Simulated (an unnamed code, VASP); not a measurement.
**One calculation of Al2Cu, two programs**

The input INCAR:

```
ALGO     = Fast           # electronic algorithm
EDIFF    = 1E-6           # SCF threshold, eV
ENCUT    = 520            # plane-wave cutoff, eV
GGA      = PS             # functional
ISIF     = 2              # what is computed and relaxed
ISMEAR   = 0              # smearing method
LASPH    = T              # aspherical terms in the spheres
LCHARG   = T              # write CHGCAR
LELF     = T              # ELF
LREAL    = F              # projectors in reciprocal space
LVHAR    = T            
LWAVE    = F              # write WAVECAR
NBANDS   = 16             # bands
NELM     = 60             # most SCF steps
PREC     = Accurate       # precision mode
SIGMA    = 0.15           # smearing width, eV
```

File KPOINTS:

```
k-points
0
Gamma
  16 16 16
```

File POSCAR:

```
Al2Cu
1.0
   -2.0246315468      2.0246315468      2.8630136658
    2.0246315468     -2.0246315468      2.8630136658
    2.0246315468      2.0246315468     -2.8630136658
Al Cu
2 1
Direct
    0.7500000000      0.2932177401      0.5432177401
    0.2500000000      0.7067822599      0.4567822599
    0.5000000000      0.5000000000      0.0000000000
```

Input for the unnamed code:

```yaml
crystal:
  lattice:
    - [-2.0246315468, 2.0246315468, 2.8630136658]
    - [2.0246315468, -2.0246315468, 2.8630136658]
    - [2.0246315468, 2.0246315468, -2.8630136658]
  atoms:
    - { symbol: Al, position: [0.75, 0.2932177401, 0.5432177401] }
    - { symbol: Al, position: [0.25, 0.7067822599, 0.4567822599] }
    - { symbol: Cu, position: [0.5, 0.5, 0.0] }
basis:
  ecutwfc: 420
kpoints:
  mp_grid: { grid: [16, 16, 16] }
hamiltonian:
  xc: pbesol
scf:
  occupations: { method: gaussian, width: 0.15 }
output:
  forces: true
  stress: true
  eigenvalues: true
```

Change from the starting cell: mode 7 (289.8 1/cm) frozen in, largest displacement +0.175 Å.

Alike in both runs: task single point; functional PBEsol; k mesh 16 × 16 × 16; occupations gaussian, width 0.15 eV; no spin polarisation.

```csv
,VASP,unnamed code
version,VASP 6.6.1,unnamed code
potentials or method,"VASP PAW PBE potentials, release 64 (Al, Cu)","scalar-relativistic, plane waves, PAW"
plane-wave cutoff (eV),520,420
valence electrons in the cell,17,25
```

|  | VASP | unnamed code | unnamed code less VASP |
| --- | --- | --- | --- |
| gap on the k mesh at the Fermi level (eV) | none | none | - |
| pressure (GPa) | 3.0 | 2.7 | -0.31 |
| traceless stress, the component that is largest in VASP (GPa) | -6.24 | -6.20 | +0.042 |
| rms of the force components (eV/Å) | 0.727 | 0.726 | -0.0017 |

VASP's potentials were made for PBE, not for PBEsol. Atom by atom the forces differ by 0.002 eV/Å (rms over components). A gap of «none» marks a metal or a gap that the smearing closes. With one functional, cell and mesh, what is left measures potentials, basis and numerics. VASP's potentials hold 17 valence electrons a cell and the unnamed code's 25, so a difference there can come from the potentials and not from the codes.

How long it took:

- unnamed code: 18 s of wall time on 2 threads of an Arm Neoverse V2, started by `dft run input.yaml --threads 2 --pin off --max-ram 5120MiB --backend cpu --events-out ev --progress --plain --runs-dir out`.

Each run was timed once on a shared host, so it is rough. A time includes anything else that the run computed. The unnamed code was a development build. These times show the scale of the cost.
